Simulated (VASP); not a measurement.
# WSeS in VASP: single point with PBEsol+D4

Aim: the single point of WSeS with PBEsol+D4.

Program: VASP 6.6.1. These are calculated values, not measurements. Logs are shortened: lines on timing, memory, paths and dates and some standing lists are left out, and cuts for length are marked.

### Step 1. The cell of the first run

The cell holds a slab with vacuum, 3 atoms: a = 3.184 Å, b = 3.184 Å, c = 21.400 Å, α = 90.00°, β = 90.00°, γ = 120.00°.

### Step 2. Single point, PBEsol+D4

File INCAR:

```
SYSTEM = WSeS
PREC     = Accurate       ! precision mode
ENCUT    = 400            ! plane-wave cutoff, eV
EDIFF    = 1E-6           ! SCF threshold, eV
ISMEAR   = 0              ! smearing method
SIGMA    = 0.04           ! smearing width, eV
LREAL    = .FALSE.        ! projectors in reciprocal space
LASPH    = .TRUE.         ! aspherical terms in the spheres
NELM     = 120            ! most SCF steps
ALGO     = Normal         ! electronic algorithm
ISIF     = 2              ! what is computed and relaxed
LWAVE    = .FALSE.        ! write WAVECAR
LCHARG   = .TRUE.         ! write CHGCAR
LDIPOL   = .TRUE.       
IDIPOL   = 3            
DIPOL    = 0.5 0.5 0.425
GGA      = PS             ! functional
IVDW     = 13             ! dispersion correction
LELF     = .TRUE.         ! ELF
LVHAR    = .TRUE.       
LVACPOTAV= .TRUE.       
NBANDS   = 20             ! bands
GGA_COMPAT= .FALSE.      
NELMDL   = -8
```

File KPOINTS:

```
regular mesh
0
G
  12 12 1
  0 0 0
```

File POSCAR:

```
WSeS
1.0
    3.1835515488      0.0000000000      0.0000000000
   -1.5917757744      2.7570365155      0.0000000000
    0.0000000000      0.0000000000     21.4000000000
S W Se
1 1 1
Direct
    0.6666666667      0.3333333333      0.3507718553
    0.3333333333      0.6666666667      0.4227556326
    0.6666666667      0.3333333333      0.5027439262
```

Potentials or basis: VASP PAW PBE potentials, release 64 (S, W_sv, Se).

Started as:

```sh
$ cat potpaw_PBE.64/S/POTCAR potpaw_PBE.64/W_sv/POTCAR potpaw_PBE.64/Se/POTCAR > POTCAR
$ mpirun -np 1 vasp_std > vasp.out
```

OUTCAR:

```text
SYSTEM = WSeS
   PREC = Accurate
   ENCUT = 400
   EDIFF = 1E-6
   ISMEAR = 0
   LREAL = .FALSE.
   LASPH = .TRUE.
   NELM = 120
   ISIF = 2
   GGA = PS
   IVDW = 13
   NELMDL = -8

 ion  position               nearest neighbor table
   1  0.667  0.333  0.351-   2 2.40   2 2.40   2 2.40
   2  0.333  0.667  0.423-   1 2.40   1 2.40   1 2.40   3 2.51   3 2.51   3 2.51
   3  0.667  0.333  0.503-   2 2.51   2 2.51   2 2.51

  LATTYP: Found a hexagonal cell.
 ALAT       =     3.1835515488
 C/A-ratio  =     6.7220522966

  Lattice vectors:

 A1 = (   3.1835515488,   0.0000000000,   0.0000000000)
 A2 = (  -1.5917757744,   2.7570365155,   0.0000000000)
 A3 = (   0.0000000000,   0.0000000000,  21.4000000000)

Analysis of symmetry for initial positions (statically):
=====================================================================
 Subroutine PRICEL returns:
 Original cell was already a primitive cell.

 Routine SETGRP: Setting up the symmetry group for a
 hexagonal supercell.

 Subroutine GETGRP returns: Found  6 space group operations
 (whereof  6 operations were pure point group operations)
 out of a pool of 24 trial point group operations.

The static configuration has the point symmetry C_3v.

Analysis of symmetry for dynamics (positions and initial velocities):
=====================================================================
 Subroutine PRICEL returns:
 Original cell was already a primitive cell.

 Routine SETGRP: Setting up the symmetry group for a
 hexagonal supercell.

 Subroutine GETGRP returns: Found  6 space group operations
 (whereof  6 operations were pure point group operations)
 out of a pool of 24 trial point group operations.

The dynamic configuration has the point symmetry C_3v.

 Subroutine INISYM returns: Found  6 space group operations
 (whereof  6 operations are pure point group operations),
 and found     1 'primitive' translations

----------------------------------------------------------------------------------------

                                     Primitive cell

  volume of cell :     187.8314

  direct lattice vectors                    reciprocal lattice vectors
     3.183551549  0.000000000  0.000000000     0.314114593  0.181354145  0.000000000
    -1.591775774  2.757036515  0.000000000     0.000000000  0.362708290  0.000000000
     0.000000000  0.000000000 21.400000000     0.000000000  0.000000000  0.046728972

  length of vectors
     3.183551549  3.183551549 21.400000000     0.362708290  0.362708290  0.046728972

  position of ions in fractional coordinates (direct lattice)
     0.666666667  0.333333333  0.350771855
     0.333333333  0.666666667  0.422755633
     0.666666667  0.333333333  0.502743926

  ion indices of the primitive-cell ions
   primitive index   ion index
                 1           1
                 2           2
                 3           3

----------------------------------------------------------------------------------------

 KPOINTS: regular mesh

Automatic generation of k-mesh.
 Grid dimensions read from file:
 generate k-points for:   12   12    1

 Generating k-lattice:

  Cartesian coordinates                     Fractional coordinates (reciprocal lattice)
     0.026176216  0.015112845  0.000000000     0.083333333  0.000000000  0.000000000
     0.000000000  0.030225691  0.000000000     0.000000000  0.083333333  0.000000000
     0.000000000  0.000000000  0.046728972     0.000000000  0.000000000  1.000000000

  Length of vectors
     0.030225691  0.030225691  0.046728972

  Shift w.r.t. Gamma in fractional coordinates (k-lattice)
     0.000000000  0.000000000  0.000000000

 Subroutine IBZKPT returns following result:
 ===========================================

 Found     19 irreducible k-points:

 Following reciprocal coordinates:
            Coordinates               Weight
  0.000000  0.000000  0.000000      1.000000
  0.083333  0.000000  0.000000      6.000000
  0.166667  0.000000  0.000000      6.000000
  0.250000  0.000000  0.000000      6.000000
  0.333333  0.000000  0.000000      6.000000
  0.416667  0.000000  0.000000      6.000000
[... 11 lines left out ...]
  0.333333  0.250000  0.000000     12.000000
  0.333333  0.333333  0.000000      2.000000
   k-points           NKPTS =     19   k-points in BZ     NKDIM =     19   number of bands    NBANDS=     20
   number of dos      NEDOS =    301   number of ions     NIONS =      3
   total plane-waves  NPLWV =  80640
   dimension x,y,z NGX =    24 NGY =   24 NGZ =  140
   dimension x,y,z NGXF=    48 NGYF=   48 NGZF=  280
   ions per type =               1   1   1
   NGX,Y,Z   is equivalent  to a cutoff of  12.53, 12.53, 10.88 a.u.
   NGXF,Y,Z  is equivalent  to a cutoff of  25.07, 25.07, 21.75 a.u.
 SYSTEM =  WSeS
   PREC   = accura    normal or accurate (medium, high low for compatibility)
   ISTART =      0    job   : 0-new  1-cont  2-samecut
   ICHARG =      2    charge: 1-file 2-atom 10-const
   ISPIN  =      1    spin polarized calculation?
   LNONCOLLINEAR =      F non collinear calculations
   LSORBIT =      F    spin-orbit coupling
   LASPH  =      T    aspherical Exc in radial PAW
   ENCUT  =  400.0 eV  29.40 Ry    5.42 a.u.   5.19  5.19 34.90*2*pi/ulx,y,z
   NELM   =    120;   NELMIN=  2; NELMDL= -8     # of ELM steps
   EDIFF  = 0.1E-05   stopping-criterion for ELM
   LREAL  =      F    real-space projection
[... 7 lines left out ...]
   TEBEG  =    0.0;   TEEND  =   0.0 temperature during run
   PSTRESS=    0.0 pullay stress
   NELECT =      26.0000    total number of electrons
   NUPDOWN=      -1.0000    fix difference up-down
   EMIN   =  10.00;   EMAX   =-10.00  energy-range for DOS
   EFERMI =   0.00;   METHOD = LEGACY
   ISMEAR =     0;   SIGMA  =   0.04  broadening in eV -4-tet -1-fermi 0-gaus
   EFERMI_NEDOS =   21; number of points for ismear=-14 and -15
   IALGO  =     38    algorithm
   IMIX   =      4    mixing-type and parameters
     AMIX     =   0.40;   BMIX     =  1.00
     AMIX_MAG =   1.60;   BMIX_MAG =  1.00
  volume/ion in A,a.u.               =      62.61       422.52
  Fermi-wavevector in a.u.,A,eV,Ry     =   0.846857  1.600327  9.757638  0.717166
  Thomas-Fermi vector in A             =   1.962270
   LORBIT       =      0    0 simple, 1 ext, 2 COOP (PROOUT), +10 PAW based schemes
   GGA     = PS    functional components
   LHFCALC =     F    Hartree Fock is set to
   AEXX    =    0.0000 exact exchange contribution
   IVDW    =    13    specifies the selected vdW correction
   LEPSILON=     F    determine dielectric tensor
   LRPA    =     F    only Hartree local field effects (RPA)
 non-spin polarized calculation
 Gauss-broadening in eV      SIGMA  =   0.04
  energy-cutoff  :      400.00
  volume of cell :      187.83
 maximum number of plane-waves:      3445
 NGX is ok and might be reduce to    24
   NGX = 11   NGY = 11   NGZ = 69

 number of electron      26.0000002 magnetization

 dipolmoment           0.000000      0.000000     -0.033115 electrons x Angstroem

 Free energy of the ion-electron system (eV)
  ---------------------------------------------------
  ext. energy  EPLUGINS =         0.00000000
  ---------------------------------------------------
  free energy    TOTEN  =       -24.20660597 eV

  energy without entropy =      -24.20660597  energy(sigma->0) =      -24.20660597

 E-fermi :  -1.5777     XC(G=0):  -3.7727

 val. band max:       -1.8902083926   @ k =   0.3333   0.3333   0.0000
 cond. band min:      -0.0923191136   @ k =   0.1667   0.1667   0.0000
 fundamental gap:      1.7978892790
 Fermi energy:        -1.5776702725

 k-point     1 :       0.0000    0.0000    0.0000
  band No.  band energies     occupation
      1     -75.7537      2.00000
      2     -40.0468      2.00000
      3     -39.8456      2.00000
      4     -39.8456      2.00000
      5     -16.8959      2.00000
      6     -15.3175      2.00000
[... 12 lines left out ...]
     19       3.4391      0.00000
     20       3.5528      0.00000

 k-point     2 :       0.0833    0.0000    0.0000
  band No.  band energies     occupation
      1     -75.7526      2.00000
      2     -40.0426      2.00000
      3     -39.8686      2.00000
      4     -39.8510      2.00000
      5     -16.7783      2.00000
      6     -15.2638      2.00000
[... 12 lines left out ...]
     19       3.6725      0.00000
     20       3.7596      0.00000

 k-point     3 :       0.1667    0.0000    0.0000
  band No.  band energies     occupation
      1     -75.7495      2.00000
      2     -40.0309      2.00000
      3     -39.9308      2.00000
      4     -39.8655      2.00000
      5     -16.4413      2.00000
      6     -15.1106      2.00000
[... 12 lines left out ...]
     19       4.0849      0.00000
     20       4.2426      0.00000

 k-point     4 :       0.2500    0.0000    0.0000
  band No.  band energies     occupation
      1     -75.7453      2.00000
      2     -40.0157      2.00000
      3     -40.0140      2.00000
      4     -39.8852      2.00000
      5     -15.9335      2.00000
      6     -14.8841      2.00000
[... 12 lines left out ...]
     19       4.6832      0.00000
     20       4.8441      0.00000

 k-point     5 :       0.3333    0.0000    0.0000
  band No.  band energies     occupation
      1     -75.7411      2.00000
      2     -40.0975      2.00000
      3     -39.9990      2.00000
      4     -39.9049      2.00000
      5     -15.3461      2.00000
      6     -14.6316      2.00000
[... 12 lines left out ...]
     19       5.0000      0.00000
     20       5.3810      0.00000
[... 238 lines left out ...]
      6     -14.2441      2.00000
[... 12 lines left out ...]
     19       6.4598      0.00000
     20       6.9953      0.00000

 k-point    17 :       0.2500    0.2500    0.0000
  band No.  band energies     occupation
      1     -75.7368      2.00000
      2     -40.1177      2.00000
      3     -39.9879      2.00000
      4     -39.9830      2.00000
      5     -14.6714      2.00000
      6     -14.3223      2.00000
[... 12 lines left out ...]
     19       5.9757      0.00000
     20       6.3167      0.00000

 k-point    18 :       0.3333    0.2500    0.0000
  band No.  band energies     occupation
      1     -75.7353      2.00000
      2     -40.1216      2.00000
      3     -40.0215      2.00000
      4     -39.9771      2.00000
      5     -14.3921      2.00000
      6     -14.1866      2.00000
[... 12 lines left out ...]
     19       5.6930      0.00000
     20       7.0061      0.00000

 k-point    19 :       0.3333    0.3333    0.0000
  band No.  band energies     occupation
      1     -75.7347      2.00000
      2     -40.0950      2.00000
      3     -40.0620      2.00000
      4     -39.9749      2.00000
      5     -14.2946      2.00000
      6     -14.1278      2.00000
[... 12 lines left out ...]
     19       5.0811      0.00000
     20       7.2869      0.00000

------------------------ aborting loop because EDIFF is reached ----------------------------------------

  DFT-D4 for vdW energy calculation

  Edisp (eV):   -0.55786

  FORCE on cell =-STRESS in cart. coord.  units (eV):
  Direction    XX          YY          ZZ          XY          YZ          ZX
  --------------------------------------------------------------------------------------
  -------------------------------------------------------------------------------------
  Total       0.26968     0.26968     0.13802    -0.00000    -0.00000     0.00000
  in kB       2.30031     2.30031     1.17728    -0.00000    -0.00000     0.00000
  external pressure =        1.93 kB  Pullay stress =        0.00 kB

 VOLUME and BASIS-vectors are now :
 -----------------------------------------------------------------------------
  energy-cutoff  :      400.00
  volume of cell :      187.83
      direct lattice vectors                 reciprocal lattice vectors
     3.183551549  0.000000000  0.000000000     0.314114593  0.181354145  0.000000000
    -1.591775774  2.757036515  0.000000000     0.000000000  0.362708290  0.000000000
     0.000000000  0.000000000 21.400000000     0.000000000  0.000000000  0.046728972

 POSITION                                       TOTAL-FORCE (eV/Angst)
 -----------------------------------------------------------------------------------
      1.59178      0.91901      7.50652         0.000000     -0.000000     -0.014013
     -0.00000      1.83802      9.04697        -0.000000      0.000000     -0.066677
      1.59178      0.91901     10.75872         0.000000     -0.000000      0.080691
 -----------------------------------------------------------------------------------
    total drift:                                0.000000      0.000000     -0.000060

  FREE ENERGIE OF THE ION-ELECTRON SYSTEM (eV)
  ---------------------------------------------------
  free  energy   TOTEN  =       -24.7644699238 eV

  energy  without entropy=      -24.7644699238  energy(sigma->0) =      -24.76446992

 vacuum level on the upper side and lower side of the slab         3.190         3.873
```

Run time: 79 s. Hardware: 1 thread of Intel Xeon 8481C, shared host; peak memory 0.28 GiB.

What came out:

- Free energy: -24.7645 eV
- Largest force: 0.081 eV/Å
- Band gap on the k mesh: 1.80 eV (least direct gap 1.93 eV)
- Dispersion energy per atom: -0.186 eV

Forces on the atoms (eV/Å):
```
S    0.000  0.000 -0.014
W    0.000  0.000 -0.067
Se   0.000  0.000  0.081
```

Caveat: the PAW data sets were made with another functional, which shifts forces and pressure a little; spin-orbit coupling is left out, which moves the levels of the heavy elements.
